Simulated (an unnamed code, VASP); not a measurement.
**C: VASP beside the unnamed code**

```
C
1.0
     0.00000    1.76575    1.76575
     1.76575    0.00000    1.76575
     1.76575    1.76575    0.00000
C
2
Direct
  0.00000 0.00000 0.00000
  0.25000 0.25000 0.25000
```

Alike in both runs: functional LDA; k mesh 10 × 10 × 10; occupations gaussian, width 0.1 eV; no spin polarisation.

The unnamed code relaxed the structure, and its values are those at the end. VASP's run is a single point on that final structure, the one shown.

|  | VASP | unnamed code |
| --- | --- | --- |
| version | VASP 6.6.1 | unnamed code |
| potentials or method | VASP PAW LDA potentials, release 64 (C), cutoff 600 eV | scalar-relativistic, plane waves, PAW |
| valence electrons in the cell | 8 | 8 |

VASP gave:

| Item | Value |
| --- | --- |
| gap on the k mesh at the Fermi level (eV) | 4.20 |
| least direct gap on the mesh (eV) | 5.63 |
| pressure (GPa) | 0.9 |

Problem. Estimate the unnamed code's values.

Solution. gap on the k mesh at the Fermi level (eV): 4.21; least direct gap on the mesh (eV): 5.62; pressure (GPa): 0.0.

LDA's correlation is that of Perdew and Zunger in VASP and of Perdew and Wang (1992) in the unnamed code.

How long it took:

- unnamed code: 0.89 s of wall time on 4 threads of an Intel Xeon Platinum 8375C (Ice Lake), started by `dft run input.yaml --threads 4 --pin off --max-ram 10240MiB --backend cpu --events-out ev --progress --plain --runs-dir out`.

Each time is that of a single run on a host shared with other jobs, which can slow it. The unnamed code's time covers its whole relaxation, of 4 steps. The unnamed code was a development build.
